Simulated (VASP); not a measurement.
Write the native input for VASP 6.6.1 that does the following.

```
Task                   : single point
Functional             : r2SCAN
Potentials or basis    : VASP PAW PBE potentials, release 64 (Pb_d, Te)
Cutoff                 : 550 eV
k mesh                 : 8 × 8 × 8
Occupations            : gaussian, width 0.01 eV
Spin                   : no spin polarisation
Dipole correction      : no
Further INCAR settings : ALGO = Normal; EDIFF = 1e-06; NBANDS = 17
```

Crystal: TePb.

```
Pb Te
1.0
     0.00000    3.33319    3.25974
     3.33319    0.00000    3.25974
     3.33319    3.33319    0.00000
Pb Te
1 1
Direct
  0.00000 0.00000 0.00000
  0.50000 0.50000 0.50000
```

This cell differs from its parent crystal: epitaxial xy strain +2.0%.

The input as run:

POSCAR

```
TePb
1.0
    0.0000000000      3.3331935858      3.2597424472
    3.3331935858      0.0000000000      3.2597424472
    3.3331935858      3.3331935858      0.0000000000
Pb Te
1 1
Direct
    0.0000000000      0.0000000000      0.0000000000
    0.5000000000      0.5000000000      0.5000000000
```

INCAR.step1

```
SYSTEM = TePb
PREC     = Accurate       ! precision mode
ENCUT    = 550            ! plane-wave cutoff, eV
ISMEAR   = 0              ! smearing method
SIGMA    = 0.01           ! smearing width, eV
LREAL    = .FALSE.        ! projectors in reciprocal space
LASPH    = .TRUE.         ! aspherical terms in the spheres
NELM     = 120            ! most SCF steps
NBANDS   = 17             ! bands
GGA      = PE             ! functional
ALGO     = Normal         ! electronic algorithm
EDIFF    = 1E-5           ! SCF threshold, eV
LWAVE    = .TRUE.         ! write WAVECAR
LCHARG   = .FALSE.        ! write CHGCAR
GGA_COMPAT= .FALSE.
```

INCAR.step2

```
SYSTEM = TePb
PREC     = Accurate       ! precision mode
ENCUT    = 550            ! plane-wave cutoff, eV
EDIFF    = 1E-6           ! SCF threshold, eV
ISMEAR   = 0              ! smearing method
SIGMA    = 0.01           ! smearing width, eV
LREAL    = .FALSE.        ! projectors in reciprocal space
LASPH    = .TRUE.         ! aspherical terms in the spheres
NELM     = 120            ! most SCF steps
ALGO     = Normal         ! electronic algorithm
ISIF     = 2              ! what is computed and relaxed
LWAVE    = .FALSE.        ! write WAVECAR
LCHARG   = .FALSE.        ! write CHGCAR
METAGGA  = R2SCAN         ! meta-GGA
LMIXTAU  = .TRUE.       
NBANDS   = 17             ! bands
ISTART   = 1            
GGA_COMPAT= .FALSE.
```

KPOINTS

```
regular mesh
0
G
  8 8 8
  0 0 0
```

Potentials or basis: VASP PAW PBE potentials, release 64 (Pb_d, Te).

Run with:

```sh
$ cat potpaw_PBE.64/Pb_d/POTCAR potpaw_PBE.64/Te/POTCAR > POTCAR
$ cp INCAR.step1 INCAR
$ mpirun -np 1 vasp_std > vasp.out
$ cp INCAR.step2 INCAR
$ mpirun -np 1 vasp_std > vasp.out
```

Results of the run:

| Quantity | Value |
| --- | --- |
| Pressure | -1.4 GPa |
| Band gap on the k mesh | 1.14 eV |

Caveat: the cell differs from its parent crystal (epitaxial xy strain +2.0%); the structure was generated, so it needn't be the stable form of TePb; the PAW data sets were made with another functional, which shifts forces and pressure a little; spin-orbit coupling is left out, which moves the levels of the heavy elements.

Run time: 3.8 min on 1 thread of Intel Xeon 8259CL, with other jobs on the host, peak memory 0.27 GiB.
